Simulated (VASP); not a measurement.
Wanted: the native input for a VASP 6.6.1 run.

| Quantity | Value |
| --- | --- |
| Task | single point |
| Functional | PBE |
| Potentials or basis | VASP PAW PBE potentials, release 64 (Cr_pv) |
| Cutoff | 520 eV |
| k mesh | 20 × 20 × 20 |
| Occupations | gaussian, width 0.1 eV |
| Spin | no spin polarisation |
| Dipole correction | no |
| Further INCAR settings | ALGO = Normal; EDIFF = 1e-06; NBANDS = 12 |

The structure of Cr lies in POSCAR:

```
Cr
1.0
   -1.4238674166      1.4238674166      1.4238674166
    1.4238674166     -1.4238674166      1.4238674166
    1.4238674166      1.4238674166     -1.4238674166
Cr
1
Direct
    0.0000000000      0.0000000000      0.0000000000
```

These files were run (other wordings do the same):

INCAR

```
SYSTEM = Cr
ALGO = Normal
EDIFF = 1E-6
ENCUT = 520
GGA = PE
ISIF = 2
ISMEAR = 0
LASPH = .TRUE.
LCHARG = .FALSE.
LREAL = .FALSE.
LWAVE = .FALSE.
NBANDS = 12
NELM = 80
PREC = Accurate
SIGMA = 0.1
```

KPOINTS

```
k-points
0
G
  20 20 20
  0 0 0
```

Potentials or basis: VASP PAW PBE potentials, release 64 (Cr_pv).

The run is started by

```sh
$ cat potpaw_PBE.64/Cr_pv/POTCAR > POTCAR
$ mpirun -np 1 vasp_std > vasp.out
```

Results of the run:

```
Pressure               : -1.1 GPa
Band gap on the k mesh : zero (bands 6 and 7 overlap by 3.36 eV)
```

Caveat: an empty level that is flat over the whole mesh can mark a ghost state of the potentials, or a narrow d or f band; the run has no spin polarisation.

Run time: 13 s on 1 thread of AMD EPYC 9R45 96-Core Processor (Zen 5), with other jobs on the host, peak memory 0.11 GiB.
